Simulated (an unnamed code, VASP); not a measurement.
# One calculation of Ge, two programs

INCAR

```
PREC     = Accurate       # precision mode
ENCUT    = 520            # plane-wave cutoff, eV
EDIFF    = 1E-6           # SCF threshold, eV
ISMEAR   = 0              # smearing method
SIGMA    = 0.15           # smearing width, eV
LREAL    = False          # projectors in reciprocal space
LASPH    = True           # aspherical terms in the spheres
NELM     = 80             # most SCF steps
ALGO     = Normal         # electronic algorithm
ISIF     = 2              # what is computed and relaxed
LWAVE    = False          # write WAVECAR
LCHARG   = False          # write CHGCAR
GGA      = PS             # functional
NBANDS   = 21             # bands
```

The input KPOINTS:

```
regular mesh
0
Gamma
  26 26 26
```

The input POSCAR:

```
Ge
1.0
   -2.3483869039      2.3483869039      1.6636181024
    2.3483869039     -2.3483869039      1.6636181024
    2.3483869039      2.3483869039     -1.6636181024
Ge
2
Direct
    0.2500000000      0.7500000000      0.5000000000
    0.5000000000      0.5000000000      0.0000000000
```

Input for the unnamed code:

```yaml
crystal:
  lattice:
    - [-2.3483869039, 2.3483869039, 1.6636181024]
    - [2.3483869039, -2.3483869039, 1.6636181024]
    - [2.3483869039, 2.3483869039, -1.6636181024]
  atoms:
    - { symbol: Ge, position: [0.25, 0.75, 0.5] }
    - { symbol: Ge, position: [0.5, 0.5, 0.0] }
basis:
  ecutwfc: 420
kpoints:
  mp_grid: { grid: [26, 26, 26] }
hamiltonian:
  xc: pbesol
scf:
  occupations: { method: gaussian, width: 0.15 }
output:
  forces: true
  stress: true
  eigenvalues: true
```

Alike in both runs: task single point; functional PBEsol; k mesh 26 × 26 × 26; occupations gaussian, width 0.15 eV; no spin polarisation.

```csv
,VASP,unnamed code
version,VASP 6.6.1,unnamed code
potentials or method,"VASP PAW PBE potentials, release 64 (Ge_d)","scalar-relativistic, plane waves, PAW"
plane-wave cutoff (eV),520,420
valence electrons in the cell,28,28
```

VASP gave:

| Property | Result |
| --- | --- |
| gap on the k mesh at the Fermi level (eV) | none |
| pressure (GPa) | 5.3 |
| traceless stress, the component that is largest in VASP (GPa) | -6.25 |

Estimate the unnamed code's values.

gap on the k mesh at the Fermi level (eV): none; pressure (GPa): 5.5; traceless stress, the component that is largest in VASP (GPa): -6.30.

VASP's potentials were made for PBE, not for PBEsol. A gap of «none» marks a metal or a gap that the smearing closes.

Cost of the runs:

- unnamed code: 20 s of wall time on 1 thread of an Intel Xeon 6975P-C (Granite Rapids), started by `dft run input.yaml --threads 1 --pin off --max-ram 2560MiB --backend cpu --events-out ev --progress --plain --runs-dir out`.

Each run was timed once on a shared host, so it is rough. A run may also have computed things that aren't shown. The unnamed code was a development build.
